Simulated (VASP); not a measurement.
Here is a VASP 6.6.1 calculation.

INCAR

```
SYSTEM = C
PREC = Accurate
ENCUT = 520
EDIFF = 1E-7
ISMEAR = -1
SIGMA = 0.03
LREAL = .FALSE.
LASPH = .TRUE.
NELM = 100
ALGO = Normal
ISIF = 2
LWAVE = .FALSE.
LCHARG = .TRUE.
GGA = PE
LELF = .TRUE.
LVHAR = .TRUE.
NBANDS = 8
```

The input KPOINTS:

```
Automatic mesh
0
G
  16 16 16
  0 0 0
```

POSCAR

```
C
1.0
   -1.1958096804      1.1958096804      1.1958096804
    1.1958096804     -1.1958096804      1.1958096804
    1.1958096804      1.1958096804     -1.1958096804
C
1
Direct
    0.0000000000      0.0000000000      0.0000000000
```

Potentials or basis: VASP PAW PBE potentials, release 64 (C).

Launch:

```sh
$ cat potpaw_PBE.64/C/POTCAR > POTCAR
$ mpirun -np 1 vasp_std > vasp.out
```

Task: What does it give for the pressure?

Result: -5.0 GPa.

Task: What does it give for the band gap on the k mesh?

Result: Zero (band 2 reaches 17.03 eV, above the bottom of band 3 at 3.44 eV).

The PBE single point behind this took 7.2 s of wall time on one MPI rank of AMD EPYC 7R13. The host was shared, so the time is rough.
